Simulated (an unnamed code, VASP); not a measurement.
## Li2O in VASP and in the unnamed code

File INCAR:

```
SYSTEM = Li2O
PREC = Accurate
ENCUT = 750
EDIFF = 1E-6
ISMEAR = -1
SIGMA = 0.05
LREAL = .False.
LASPH = .True.
NELM = 120
ALGO = Normal
ISIF = 2
LWAVE = .False.
LCHARG = .False.
GGA = PS
NBANDS = 13
GGA_COMPAT = .False.
```

File KPOINTS:

```
Automatic mesh
0
Gamma
  10 10 10
  0 0 0
```

File POSCAR:

```
Li2O
1.0
    0.0000000000      2.2793542295      2.2793542295
    2.2793542295      0.0000000000      2.2793542295
    2.2793542295      2.2793542295      0.0000000000
O Li
1 2
Direct
    0.0000000000      0.0000000000      0.0000000000
    0.2500000000      0.2500000000      0.2500000000
    0.7500000000      0.7500000000      0.7500000000
```

File input.yaml:

```yaml
crystal:
  lattice:
    - [0.0, 2.2793542295, 2.2793542295]
    - [2.2793542295, 0.0, 2.2793542295]
    - [2.2793542295, 2.2793542295, 0.0]
  atoms:
    - { symbol: O, position: [0.0, 0.0, 0.0] }
    - { symbol: Li, position: [0.25, 0.25, 0.25] }
    - { symbol: Li, position: [0.75, 0.75, 0.75] }
hamiltonian:
  xc: pbesol
  pseudopotentials: { kind: paw }
kpoints:
  mp_grid: { grid: [10, 10, 10] }
scf:
  occupations: { method: fermi_dirac, width: 0.05 }
output:
  forces: true
  stress: true
  eigenvalues: true
```

Alike in both runs: task single point; functional PBEsol; k mesh 10 × 10 × 10; occupations fermi-dirac, width 0.05 eV; no spin polarisation.

```csv
,VASP,unnamed code
version,VASP 6.6.1,unnamed code
potentials or method,"VASP PAW PBE potentials, release 64 (O, Li_sv)",unnamed-code PAW
plane-wave cutoff (eV),750,420
valence electrons in the cell,12,12
```

The unnamed code gave:

| Property | Result |
| --- | --- |
| gap on the k mesh at the Fermi level (eV) | 4.90 |
| least direct gap on the mesh (eV) | 5.45 |
| pressure (GPa) | 1.2 |

Estimate VASP's values.

gap on the k mesh at the Fermi level (eV): 4.90; least direct gap on the mesh (eV): 5.45; pressure (GPa): 1.3.

VASP's potentials were made for PBE, not for PBEsol.

Cost of the runs:

- unnamed code: 0.47 s of wall time on 2 threads of an Arm Neoverse V2, started by `dft run input.yaml --threads 2 --pin off --max-ram 5632MiB --backend cpu --events-out ev --progress --plain --runs-dir out`.

Each time is that of a single run on a shared host, so it is rough. A time includes anything else that the run computed. The unnamed code was a development build.
